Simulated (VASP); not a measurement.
Crystal: BN.

```xyz
4
Lattice="2.5400 0.0000 0.0000 -1.2700 2.1997 0.0000 0.0000 0.0000 6.5980" Properties=species:S:1:pos:R:3 pbc="T T T"
B     0.0000    1.4665    1.6495
B     1.2700    0.7332    4.9485
N     0.0000    1.4665    4.9485
N     1.2700    0.7332    1.6495
```

Base run:

| Property | Result |
| --- | --- |
| Program | VASP 6.6.1 |
| Functional | PBE |
| Dispersion | D4 |
| Potentials or basis | VASP PAW PBE potentials, release 64 (B, N) |
| Cutoff | 520 eV |
| k mesh | 13 × 13 × 5 |
| Occupations | fermi-dirac, width 0.02 eV |
| Spin | no spin polarisation |

Its results: band gap on the k mesh 4.21 eV (least direct gap 4.55 eV); pressure -8.9 GPa.

Task: After a change of settings the same cell gave: band gap on the k mesh 4.11 eV (least direct gap 4.46 eV); pressure -9.0 GPa. Which change was it?
A. functional from PBE to PBEsol; dispersion from D4 to none
B. dispersion from D4 to none; cutoff from 520 eV to 600 eV; further incar settings from ALGO = Normal; EDIFF = 1e-08; NBANDS = 16 to ALGO = Normal; EDIFF = 1e-06; NBANDS = 16
C. dispersion from D4 to none

Result: A.

Caveats: the stress differs along the axes, from -13 to -0 GPa (at least some runs); the stress differs along the axes, from -14 to 1 GPa (at least some runs); the PAW data sets were made with another functional, which shifts forces and pressure a little (at least some runs); this functional lacks dispersion, which binds layers or chains, so the pressure and a relaxed spacing across them are unreliable (at least some runs).

Cost: 4 timed runs behind this (inputs of 4 atoms) took 21 to 43 s of wall time each, on one MPI rank of Intel Xeon 8481C. For example: PBE single point, 43 s. Launch command: `mpirun -np 1 vasp_std > vasp.out`. The hosts were shared with other jobs, which can slow a run.
